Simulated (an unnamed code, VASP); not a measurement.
Two plane-wave programs on P5C

```xyz
6
Lattice="5.5605 0.0000 0.0000 -2.7803 4.8155 0.0000 0.0000 0.0000 4.5131" Properties=species:S:1:pos:R:3 pbc="T T T"
P     2.7803    0.0000    2.2566
P     1.3901    2.4078    2.2566
P    -1.3901    2.4078    2.2566
P     0.0000    3.2104    0.0000
P     2.7803    1.6052    0.0000
C     0.0000    0.0000    0.0000
```

Change from the starting cell: species swapped into the DyCo5 type (P6/mmm, No. 191).

Alike in both runs: task single point; functional PBE; k mesh 6 × 6 × 4; occupations gaussian, width 0.1 eV; collinear spin.

|  | VASP | unnamed code |
| --- | --- | --- |
| version | VASP 6.6.1 | unnamed code |
| potentials or method | VASP PAW PBE potentials, release 64 (P, C) | scalar-relativistic, plane waves, PAW |
| plane-wave cutoff (eV) | 520 | 420 |
| valence electrons in the cell | 29 | 29 |

|  | VASP | unnamed code | unnamed code less VASP |
| --- | --- | --- | --- |
| gap on the k mesh at the Fermi level (eV) | none | none | - |
| pressure (GPa) | -13.2 | -13.1 | +0.07 |
| traceless stress, the component that is largest in VASP (GPa) | 0.88 | 0.88 | +0.002 |
| net moment per atom (μB) | 0.23 | 0.23 | +0.001 |
| size of the moment on the site where the two differ most (μB) | 0.77 | 1.38 | +0.617 |

Site moments also hang on the region over which each program counts them. A gap of «none» marks a metal or a gap that the smearing closes.

Run times:

- unnamed code: 12 s of wall time on 1 thread of an Arm Neoverse V1, started by `dft run input.yaml --threads 1 --pin off --max-ram 2560MiB --backend cpu --events-out ev --progress --plain --runs-dir out`.

Each time is that of a single run on a shared host, so it is rough. A time includes anything else that the run computed. The unnamed code was a development build.
